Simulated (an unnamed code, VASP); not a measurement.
InAs in VASP and in the unnamed code

```
CELL_PARAMETERS angstrom
4.33535 0.00000 0.00000
-2.16768 3.75453 0.00000
0.00000 0.00000 18.83907
ATOMIC_POSITIONS crystal
In 0.33333 0.66667 0.27440
In 0.11111 0.22222 0.54032
As 0.66667 0.33333 0.23887
As 0.44444 0.88889 0.50478
```

Alike in both runs: task single point; functional PBE; dispersion D3(BJ); k mesh 6 × 6 × 1; occupations gaussian, width 0.05 eV; no spin polarisation.

```csv
,VASP,unnamed code
version,VASP 6.6.1,unnamed code
potentials or method,"VASP PAW PBE potentials, release 64 (In_d, As), cutoff 400 eV","scalar-relativistic, plane waves, PAW"
valence electrons in the cell,36,56
```

|  | VASP | unnamed code | unnamed code less VASP |
| --- | --- | --- | --- |
| gap on the k mesh at the Fermi level (eV) | 0.07 | 0.07 | +0.001 |
| least direct gap on the mesh (eV) | 0.07 | 0.07 | +0.001 |
| rms of the force components (eV/Å) | 0.057 | 0.056 | -0.0009 |

VASP's potentials hold 36 valence electrons a cell and the unnamed code's 56, so a difference there can come from the potentials and not from the codes.

Cost of the runs:

- unnamed code: 11 s of wall time on 1 thread of an Arm Neoverse V2, started by `dft run input.yaml --threads 1 --pin off --max-ram 3072MiB --backend cpu --events-out ev --progress --plain --runs-dir out`.

Each run was timed once on a host shared with other jobs, which can slow it. A time includes anything else that the run computed. The unnamed code was a development build.
